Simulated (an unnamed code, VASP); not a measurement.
**Pt in VASP and in the unnamed code**

Contents of INCAR:

```
PREC = Accurate ; ENCUT = 520
EDIFF = 1E-6 ; ISMEAR = 1
SIGMA = 0.1 ; LREAL = False
LASPH = True ; NELM = 150
ALGO = Normal ; ISIF = 2
LWAVE = False ; LCHARG = False
MAGMOM = 0 0 0 ; LORBIT = 11
LSORBIT = True ; GGA_COMPAT = False
LORBMOM = True ; LMAXMIX = 4
GGA = PS ; NBANDS = 21
```

File KPOINTS:

```
regular mesh
0
Gamma
  24 24 24
```

File POSCAR:

```
Pt
1.0
    0.0000000000      1.9588489820      1.9588489820
    1.9588489820      0.0000000000      1.9588489820
    1.9588489820      1.9588489820      0.0000000000
Pt
1
Direct
    0.0000000000      0.0000000000      0.0000000000
```

Input for the unnamed code:

```yaml
crystal:
  lattice:
    - [0.0, 1.958848982, 1.958848982]
    - [1.958848982, 0.0, 1.958848982]
    - [1.958848982, 1.958848982, 0.0]
  atoms:
    - { symbol: Pt, position: [0.0, 0.0, 0.0] }
kpoints:
  mp_grid: { grid: [24, 24, 24] }
scf:
  occupations: { method: cold, width: 0.1 }
hamiltonian:
  xc: pbesol
  pseudopotentials: { kind: paw_fr }
output:
  forces: true
  stress: true
  populations: false
magnetization:
  noncollinear: true
  spin_orbit: true
```

Alike in both runs: task single point; functional PBEsol; k mesh 24 × 24 × 24; non-collinear spin, spin-orbit coupling.

```csv
,VASP,unnamed code
version,VASP 6.6.1,unnamed code
potentials or method,"VASP PAW PBE potentials, release 64 (Pt)",plane-wave PAW
plane-wave cutoff (eV),520,420
occupations,"methfessel-paxton of order 1, width 0.1 eV","cold, width 0.1 eV"
valence electrons in the cell,10,18
```

VASP gave:

| Quantity | Value |
| --- | --- |
| pressure (GPa) | 0.4 |

Problem. What did the unnamed code give for the same quantities?

Solution. Pressure (GPa): 0.5.

VASP's potentials were made for PBE, not for PBEsol. VASP's potentials hold 10 valence electrons a cell and the unnamed code's 18, so a difference there can come from the potentials and not from the codes.

How long it took:

- unnamed code: 8.8 s of wall time on 4 threads of an Intel Xeon at 2.7 GHz, started by `dft run input.yaml --threads 4 --pin off --max-ram 10240MiB --backend cpu --events-out ev --progress --plain --runs-dir out`.

Each run was timed once on a shared host, so it is rough. A time includes anything else that the run computed. The unnamed code was a development build.
